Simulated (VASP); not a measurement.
# AlN (P1) in VASP: single point with r2SCAN

Aim: the single point of AlN with r2SCAN.

Program: VASP 6.6.1. These are calculated values, not measurements. Logs are shortened: lines on timing, memory, paths and dates and some standing lists are left out, and cuts for length are marked.

## 1. The cell of the first run

The typed cell holds 96 atoms: a = 9.341 Å, b = 10.787 Å, c = 9.967 Å, α = 90.00°, β = 90.00°, γ = 90.00°.

## 2. Single point, r2SCAN

File POSCAR:

```
AlN
1.0
    9.3414480000      0.0000000000      0.0000000000
    0.0000000000     10.7865750000      0.0000000000
    0.0000000000      0.0000000000      9.9670570000
Al N
48 48
Direct
    0.1582840000      0.0793280000      0.2429660000
    0.1706040000      0.0823850000      0.7470810000
    0.9975560000      0.3353630000      0.2510260000
    0.0000080000      0.3287040000      0.7543770000
    0.5030870000      0.0840710000      0.2480630000
    0.5036600000      0.0854630000      0.7496320000
    0.3320540000      0.3340820000      0.2469040000
    0.3311530000      0.3318110000      0.7474960000
    0.1641820000      0.5782290000      0.2466600000
    0.1695330000      0.5849140000      0.7530030000
    0.9899150000      0.8338550000      0.2486110000
    0.0048080000      0.8351800000      0.7516940000
    0.8277080000      0.0846990000      0.2514720000
    0.8319000000      0.0828340000      0.7466530000
    0.6626690000      0.3342030000      0.2485190000
    0.6722670000      0.3353500000      0.7514850000
    0.4975040000      0.5818660000      0.2476410000
    0.4956040000      0.5817850000      0.7505330000
    0.3323830000      0.8320870000      0.2505020000
    0.3271050000      0.8321960000      0.7462710000
    0.8301740000      0.5825680000      0.2445950000
    0.8304490000      0.5786540000      0.7463000000
    0.6701710000      0.8319840000      0.2485640000
    0.6649830000      0.8379130000      0.7470170000
    0.0045550000      0.1693340000      0.5010220000
    0.0019610000      0.1658050000      0.0020250000
    0.3394020000      0.1615360000      0.4965660000
    0.3374050000      0.1721680000      0.0010570000
    0.1597900000      0.4155720000      0.4965740000
    0.1701210000      0.4184240000      0.0034360000
    0.0008980000      0.6692900000      0.5040550000
    0.9999920000      0.6635030000      0.9947100000
    0.6623400000      0.1671410000      0.5113230000
    0.6705360000      0.1683100000      0.0008260000
    0.4983490000      0.4106450000      0.4993900000
    0.5099660000      0.4185870000      0.9980290000
    0.3303410000      0.6633040000      0.5034460000
    0.3363500000      0.6695340000      0.9974360000
    0.1718940000      0.9073770000      0.4994610000
    0.1703260000      0.9162680000      0.9992470000
    0.8330080000      0.4110160000      0.5024810000
    0.8378150000      0.4178480000      0.9956040000
    0.6711760000      0.6643620000      0.4980610000
    0.6711000000      0.6698110000      0.9975400000
    0.4945900000      0.9224910000      0.4999320000
    0.4961600000      0.9105280000      0.9958290000
    0.8321990000      0.9276490000      0.4982410000
    0.8299480000      0.9148200000      0.0006610000
    0.0020600000      0.1642860000      0.1900890000
    0.0079570000      0.1672390000      0.6874810000
    0.3341120000      0.1622510000      0.1894120000
    0.3277250000      0.1643840000      0.6845970000
    0.1772160000      0.4195630000      0.1896790000
    0.1670730000      0.4119580000      0.6807520000
    0.9964860000      0.6731280000      0.1848920000
    0.0078360000      0.6700910000      0.6854070000
    0.6672110000      0.1689460000      0.1910940000
    0.6645900000      0.1636110000      0.6911280000
    0.5023330000      0.4165510000      0.1885950000
    0.4996610000      0.4159330000      0.6866210000
    0.3417600000      0.6724930000      0.1864470000
    0.3315610000      0.6675500000      0.6971370000
    0.1621930000      0.9251900000      0.1875110000
    0.1620300000      0.9116370000      0.6871010000
    0.8367560000      0.4262620000      0.1902290000
    0.8295920000      0.4078660000      0.6875850000
    0.6732580000      0.6704800000      0.1859430000
    0.6656610000      0.6706210000      0.6841040000
    0.4914360000      0.9124370000      0.1838590000
    0.5003900000      0.9180050000      0.6911500000
    0.8346390000      0.9204650000      0.1855790000
    0.8339620000      0.9194790000      0.6901810000
    0.1658540000      0.0869910000      0.4388040000
    0.1612460000      0.0822670000      0.9364750000
    0.0024700000      0.3356010000      0.4409220000
    0.0026750000      0.3374960000      0.9377350000
    0.5015470000      0.0813360000      0.4374290000
    0.4973570000      0.0856880000      0.9408420000
    0.3356950000      0.3352840000      0.4377920000
    0.3324680000      0.3392190000      0.9369110000
    0.1652960000      0.5883850000      0.4426330000
    0.1688770000      0.5850830000      0.9392850000
    0.0036850000      0.8357400000      0.4474860000
    0.0003980000      0.8385110000      0.9454190000
    0.8301180000      0.0861800000      0.4411040000
    0.8269030000      0.0819320000      0.9444210000
    0.6634890000      0.3401680000      0.4370420000
    0.6609970000      0.3343890000      0.9435310000
    0.4990970000      0.5795630000      0.4429250000
    0.4913380000      0.5840460000      0.9368250000
    0.3347720000      0.8385170000      0.4389370000
    0.3343670000      0.8267020000      0.9391950000
    0.8356820000      0.5743690000      0.4308930000
    0.8393380000      0.5777240000      0.9475590000
    0.6618980000      0.8375260000      0.4378630000
    0.6731110000      0.8359860000      0.9445590000
```

File INCAR.step1:

```
SYSTEM = AlN
PREC = Accurate
ENCUT = 520
ISMEAR = -1
SIGMA = 0.05
LREAL = Auto
LASPH = .True.
NELM = 60
ISYM = 0
NBANDS = 246
GGA = PE
ALGO = Normal
EDIFF = 1E-4
LWAVE = .True.
LCHARG = .False.
```

File INCAR.step2:

```
SYSTEM = AlN
PREC = Accurate
ENCUT = 520
EDIFF = 1E-7
ISMEAR = -1
SIGMA = 0.05
LREAL = Auto
LASPH = .True.
NELM = 60
ALGO = Normal
ISIF = 2
LWAVE = .False.
LCHARG = .False.
METAGGA = R2SCAN
LMIXTAU = .True.
ISYM = 0
NBANDS = 246
ISTART = 1
```

File KPOINTS:

```
Automatic mesh
0
Gamma
  1 1 1
  0.25 0.25 0.25
```

Potentials or basis: VASP PAW PBE potentials, release 64 (Al, N).

The run is started by

```sh
$ cat potpaw_PBE.64/Al/POTCAR potpaw_PBE.64/N/POTCAR > POTCAR
$ cp INCAR.step1 INCAR
$ mpirun -np 1 vasp_std > vasp.out
$ cp INCAR.step2 INCAR
$ mpirun -np 1 vasp_std > vasp.out
```

OUTCAR:

```text
SYSTEM = AlN
   PREC = Accurate
   ENCUT = 520
   EDIFF = 1E-7
   ISMEAR = -1
   LREAL = Auto
   LASPH = .True.
   NELM = 60
   ISIF = 2
   METAGGA = R2SCAN
   ISYM = 0
   ISTART = 1

 ion  position               nearest neighbor table
   1  0.158  0.079  0.243-  63 1.75  49 1.80  51 1.94  73 1.95  26 2.96  40 3.00  11 3.08  13 3.09
                            28 3.10  25 3.10  19 3.12   3 3.14  39 3.16  27 3.17   7 3.19   5 3.22
   2  0.171  0.082  0.747-  52 1.82  50 1.87  74 1.89  64 1.94  25 3.05  20 3.07  27 3.07   8 3.08
                            12 3.08  40 3.09   4 3.10  39 3.11   6 3.11  26 3.12  28 3.13  14 3.16
   3  0.998  0.335  0.251-  75 1.89  65 1.89  49 1.94  53 2.00  29 3.01   9 3.05  41 3.05  25 3.07
                            30 3.08  42 3.08  26 3.08  21 3.09   7 3.12  15 3.13  13 3.13   1 3.14
   4  0.000  0.329  0.754-  76 1.83  50 1.87  66 1.93  54 1.94  42 3.00  26 3.03  25 3.06  16 3.06
                            14 3.08  41 3.09   8 3.09   2 3.10  30 3.10  29 3.12  22 3.13  10 3.19
   5  0.503  0.084  0.248-  57 1.87  51 1.88  77 1.89  69 1.96  27 3.03  13 3.03  34 3.06  45 3.06
                            28 3.06  15 3.08   7 3.13  46 3.14  23 3.14  33 3.15  19 3.15   1 3.22
   6  0.504  0.085  0.750-  58 1.82  70 1.90  78 1.91  52 1.96  33 2.94  45 3.05  27 3.06  24 3.07
                            14 3.07  34 3.08  28 3.09  46 3.10   8 3.11   2 3.11  16 3.12  20 3.19
   7  0.332  0.334  0.247-  53 1.81  79 1.90  59 1.91  51 1.94  30 3.00  28 3.01   9 3.07  35 3.07
                            17 3.09  15 3.09  29 3.09  27 3.11  36 3.12   3 3.12   5 3.13   1 3.19
   8  0.331  0.332  0.747-  54 1.88  80 1.89  52 1.91  60 1.92  35 3.05  28 3.06   2 3.08   4 3.09
                            18 3.10  29 3.10  27 3.10  30 3.11   6 3.11  10 3.12  36 3.15  16 3.19
   9  0.164  0.578  0.247-  53 1.81  81 1.96  55 1.97  61 2.04  30 2.98  29 3.05   3 3.05   7 3.07
[... 125 lines left out ...]
  95  0.662  0.838  0.438-  23 1.89  45 1.91  47 1.96  43 1.96
  96  0.673  0.836  0.945-  48 1.78  44 1.87  46 1.91  24 1.97

IMPORTANT INFORMATION: All symmetrisations will be switched off!
NOSYMM: (Re-)initialisation of all symmetry stuff for point group C_1.

----------------------------------------------------------------------------------------

                                     Primitive cell

  volume of cell :    1004.3029

  direct lattice vectors                    reciprocal lattice vectors
     9.341448000  0.000000000  0.000000000     0.107049785  0.000000000  0.000000000
     0.000000000 10.786575000  0.000000000     0.000000000  0.092707834  0.000000000
     0.000000000  0.000000000  9.967057000     0.000000000  0.000000000  0.100330519

  length of vectors
     9.341448000 10.786575000  9.967057000     0.107049785  0.092707834  0.100330519

  position of ions in fractional coordinates (direct lattice)
     0.158284000  0.079328000  0.242966000
     0.170604000  0.082385000  0.747081000
     0.997556000  0.335363000  0.251026000
     0.000008000  0.328704000  0.754377000
     0.503087000  0.084071000  0.248063000
     0.503660000  0.085463000  0.749632000
[... 88 lines left out ...]
     0.661898000  0.837526000  0.437863000
     0.673111000  0.835986000  0.944559000

  ion indices of the primitive-cell ions
   primitive index   ion index
                 1           1
                 2           2
                 3           3
                 4           4
                 5           5
                 6           6
[... 88 lines left out ...]
                95          95
                96          96

[... 40 lines left out ...]
 SYSTEM =  AlN
   PREC   = accura    normal or accurate (medium, high low for compatibility)
   ISTART =      1    job   : 0-new  1-cont  2-samecut
   ICHARG =      0    charge: 1-file 2-atom 10-const
   ISPIN  =      1    spin polarized calculation?
   LNONCOLLINEAR =      F non collinear calculations
   LSORBIT =      F    spin-orbit coupling
   LASPH  =      T    aspherical Exc in radial PAW
   ENCUT  =  520.0 eV  38.22 Ry    6.18 a.u.  17.37 20.06 18.53*2*pi/ulx,y,z
   NELM   =     60;   NELMIN=  2; NELMDL=  0     # of ELM steps
   EDIFF  = 0.1E-06   stopping-criterion for ELM
   LREAL  =      T    real-space projection
   EDIFFG = 0.1E-05   stopping-criterion for IOM
   NSW    =      0    number of steps for IOM
   IBRION =     -1    ionic relax: 0-MD 1-quasi-New 2-CG
   NFREE  =      0    steps in history (QN), initial steepest desc. (CG)
   ISIF   =      2    stress and relaxation
   ISYM   =      0    0-nonsym 1-usesym 2-fastsym
   POTIM  = 0.5000    time-step for ionic-motion
   TEBEG  =    0.0;   TEEND  =   0.0 temperature during run
   PSTRESS=    0.0 pullay stress
   NELECT =     384.0000    total number of electrons
   NUPDOWN=      -1.0000    fix difference up-down
   EMIN   =  10.00;   EMAX   =-10.00  energy-range for DOS
   EFERMI =   0.00;   METHOD = LEGACY
   ISMEAR =    -1;   SIGMA  =   0.05  broadening in eV -4-tet -1-fermi 0-gaus
   EFERMI_NEDOS =   21; number of points for ismear=-14 and -15
   IALGO  =     38    algorithm
   IMIX   =      4    mixing-type and parameters
     AMIX     =   0.40;   BMIX     =  1.00
     AMIX_MAG =   1.60;   BMIX_MAG =  1.00
  volume/ion in A,a.u.               =      10.46        70.60
  Fermi-wavevector in a.u.,A,eV,Ry     =   1.188220  2.245411 19.209626  1.411868
  Thomas-Fermi vector in A             =   2.324355
   LORBIT       =      0    0 simple, 1 ext, 2 COOP (PROOUT), +10 PAW based schemes
   METAGGA = R2SCAN    functional components
   LHFCALC =     F    Hartree Fock is set to
   AEXX    =    0.0000 exact exchange contribution
   IVDW    =     0    specifies the selected vdW correction
   LEPSILON=     F    determine dielectric tensor
   LRPA    =     F    only Hartree local field effects (RPA)
 non-spin polarized calculation
  energy-cutoff  :      520.00
  volume of cell :     1004.30
 maximum number of plane-waves:     27045
 NGX is ok and might be reduce to    70

 number of electron     383.9999998 magnetization

 Free energy of the ion-electron system (eV)
  ---------------------------------------------------
  ext. energy  EPLUGINS =         0.00000000
  ---------------------------------------------------
  free energy    TOTEN  =      -917.72972056 eV

  energy without entropy =     -917.72972056  energy(sigma->0) =     -917.72972056

 E-fermi :   7.0334     XC(G=0): -11.3906

 val. band max:        5.8181487046   @ k =   0.2500  -0.2500  -0.2500
 cond. band min:      11.3140972612   @ k =   0.2500  -0.2500  -0.2500
 fundamental gap:      5.4959485565
 Fermi energy:         7.0334034035

 k-point     1 :       0.2500    0.2500    0.2500
  band No.  band energies     occupation
      1     -10.0150      2.00000
      2      -9.6920      2.00000
      3      -9.5402      2.00000
      4      -9.4515      2.00000
      5      -9.2359      2.00000
      6      -9.2033      2.00000
[... 817 lines left out ...]
    203      12.3433      0.00000
    204      12.3870      0.00000
 [bands above 204 left out]

------------------------ aborting loop because EDIFF is reached ----------------------------------------

  FORCE on cell =-STRESS in cart. coord.  units (eV):
  Direction    XX          YY          ZZ          XY          YZ          ZX
  --------------------------------------------------------------------------------------
  -------------------------------------------------------------------------------------
  Total       -2.6743677     -2.0206150      5.0537999     -6.0888422      2.8030642     -0.7562648
  in kB       -4.2664533     -3.2235131      8.0623921     -9.7136084      4.4717644     -1.2064790
  external PRESSURE =       0.1908086 kB  Pullay stress =       0.0000000 kB

 VOLUME and BASIS-vectors are now :
 -----------------------------------------------------------------------------
  energy-cutoff  :      520.00
  volume of cell :     1004.30
      direct lattice vectors                 reciprocal lattice vectors
     9.341448000  0.000000000  0.000000000     0.107049785  0.000000000  0.000000000
     0.000000000 10.786575000  0.000000000     0.000000000  0.092707834  0.000000000
     0.000000000  0.000000000  9.967057000     0.000000000  0.000000000  0.100330519

 POSITION                                       TOTAL-FORCE (eV/Angst)
 -----------------------------------------------------------------------------------
      1.47860      0.85568      2.42166         1.917018      1.483483      1.880455
      1.59369      0.88865      7.44620        -0.770212     -0.576819      0.103839
      9.31862      3.61742      2.50199         0.417472     -0.245151     -0.323000
      0.00007      3.54559      7.51892         0.989837      0.522505     -1.458352
      4.69956      0.90684      2.47246        -0.819781     -0.930811     -0.586080
      4.70491      0.92185      7.47162        -1.747155     -0.486754      0.731301
[... 88 lines left out ...]
      6.18309      9.03404      4.36421         0.907584     -0.327962      0.363677
      6.28783      9.01743      9.41447        -1.767676     -0.989982     -1.612142
 -----------------------------------------------------------------------------------
    total drift:                               -0.006580      0.030252      0.008331

  FREE ENERGIE OF THE ION-ELECTRON SYSTEM (eV)
  ---------------------------------------------------
  free  energy   TOTEN  =      -917.7297205560 eV

  energy  without entropy=     -917.7297205559  energy(sigma->0) =     -917.72972056
```

Wall time 3 h (1 thread of Oxide Virtual Turin-like, shared host); peak memory 1.4 GiB.

What came out:

```yaml
Free_energy: -917.7297 eV
Pressure: 0.0 GPa
Largest_force: 3.285 eV/Å
Band_gap_on_the_k_mesh: 5.50 eV
```

Forces in eV/Å, atoms in the order of the input:
```
Al   1.917  1.483  1.880
Al  -0.770 -0.577  0.104
Al   0.417 -0.245 -0.323
Al   0.990  0.523 -1.458
Al  -0.820 -0.931 -0.586
Al  -1.747 -0.487  0.731
Al   1.297 -1.147  0.711
Al   0.085  0.087 -0.415
Al   0.320  2.769  0.563
Al  -0.536 -1.157 -0.857
Al   1.935  0.424  0.370
Al  -1.598 -0.220  0.244
Al   0.924  0.029 -0.279
Al   1.049  0.066  0.967
Al   1.054  0.431  0.237
Al  -2.464 -0.912  0.161
Al   0.876  0.601  0.603
Al   0.605  0.200 -0.848
Al  -0.606  0.948 -0.383
Al   0.974  0.384  0.642
Al   0.940  1.452  0.435
Al   0.677  0.981  0.080
Al  -1.189  0.820 -0.210
Al   0.737 -0.567  0.248
Al  -0.026 -0.505 -0.615
Al  -0.673 -0.178 -0.621
Al  -1.805  1.215 -0.543
Al  -0.885 -0.655 -0.396
Al   2.078  0.770  0.089
Al   0.047  0.316 -1.090
Al  -0.587 -0.362 -1.705
Al   0.753  1.545  0.812
Al   0.406  0.493 -2.953
Al  -1.298 -0.474  0.089
Al  -0.143  1.538 -0.168
Al  -2.805  0.748  0.415
Al   1.069  0.493 -0.386
Al  -0.810 -0.939  0.680
Al  -1.202  2.519 -0.290
Al  -0.449  0.248  0.233
Al  -0.154  0.791 -1.495
Al  -0.569 -1.009  1.415
Al  -0.646  0.249 -1.025
Al  -0.607 -0.585  0.080
Al   1.077 -1.415 -0.073
Al   0.556  1.288  0.427
Al   0.177 -2.367  0.441
Al   1.444  1.107 -0.159
N   -1.579  1.618 -0.024
N   -1.699 -0.307  0.755
N   -0.310  1.161  0.044
N    1.965  0.222  0.581
N   -2.144 -0.750 -0.054
N   -0.590  0.968  1.904
N    0.642 -1.483  0.487
N   -1.448 -0.978  2.070
N   -0.088  0.106 -0.188
N    0.705  1.220  0.888
N   -0.444  0.211 -0.430
N    0.401 -0.380  1.056
N   -1.558 -1.426  0.398
N    0.309 -0.198 -1.304
N    0.228 -3.224  0.074
N    1.453  1.113  0.396
N   -0.316 -3.116 -0.991
N    1.414  1.349  0.823
N   -1.290 -0.779  0.243
N    0.334 -0.892  1.552
N    1.757  0.924  0.757
N   -0.795  0.188 -0.028
N   -1.075  0.014  1.349
N   -0.057 -0.276 -0.039
N    0.392 -1.189 -0.145
N    1.314  0.376  0.237
N   -1.293 -0.819 -0.718
N   -0.053 -0.868  1.076
N    0.525  0.874  0.362
N    0.704 -0.427 -0.294
N   -0.877 -0.874 -0.168
N    0.605 -0.698  0.460
N   -0.104 -1.041 -0.952
N   -0.286 -0.380  0.508
N   -1.568 -0.205 -1.518
N   -0.039 -1.275 -1.211
N    0.190  1.354  0.132
N    1.282  0.656 -1.061
N    0.734 -2.075  0.706
N    2.655 -0.440 -1.083
N   -0.041  0.660 -0.457
N    2.572 -0.188  0.389
N    0.253 -1.664  0.363
N   -0.546  1.787 -0.958
N    0.032  1.415  2.033
N   -1.423  1.271 -2.551
N    0.908 -0.328  0.364
N   -1.768 -0.990 -1.612
```

Stress tensor (GPa, compression positive):
```
-0.43 -0.97 -0.12
-0.97 -0.32  0.45
-0.12  0.45  0.81
```

Levels at points of the mesh, in eV from the valence-band top:
```csv
k point,band 190,band 191,band 192,band 193,band 194,band 195
"(0.25, 0.25, 0.25)",-0.14,-0.10,-0.01,5.52,5.74,5.87
```

Caveat: the PAW data sets were made with another functional, which shifts forces and pressure a little; a shifted mesh leaves out Γ, where band edges can lie.
